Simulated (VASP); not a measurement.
Input of a VASP 6.6.1 run:

Contents of INCAR:

```
PREC = Accurate
ENCUT = 500
EDIFF = 1E-6
ISMEAR = 0
SIGMA = 0.05
LREAL = F
LASPH = T
NELM = 120
ALGO = Normal
ISIF = 2
LWAVE = F
LCHARG = F
GGA = PE
NBANDS = 31
GGA_COMPAT = F
```

KPOINTS

```
Automatic mesh
0
Gamma
  4 4 4
```

The input POSCAR:

```
Cd3AsP
1.0
    5.7222389318      0.0000000000      0.0000000000
    0.0000000000      5.7222389318      0.0000000000
    0.0000000000      0.0000000000      5.7222389318
P As Cd
1 1 3
Direct
    0.0000000000      0.0000000000      0.0000000000
    0.5000000000      0.5000000000      0.5000000000
    0.5000000000      0.5000000000      0.0000000000
    0.5000000000      0.0000000000      0.5000000000
    0.0000000000      0.5000000000      0.5000000000
```

Potentials or basis: VASP PAW PBE potentials, release 64 (P, As, Cd).

Command:

```sh
$ cat potpaw_PBE.64/P/POTCAR potpaw_PBE.64/As/POTCAR potpaw_PBE.64/Cd/POTCAR > POTCAR
$ mpirun -np 1 vasp_std > vasp.out
```

Estimate the pressure.

-5.3 GPa.

Estimate the band gap on the k mesh.

zero (bands 23 and 24 overlap by 0.10 eV).

Caveat: the cell stands under tension; semilocal functionals underestimate gaps, and a narrow one can read as zero.

Timing: the PBE single point behind this (5 atoms in its input) took 71 s of wall time on one MPI rank of Intel Xeon (Emerald Rapids). The host was shared with other jobs, which can slow a run.
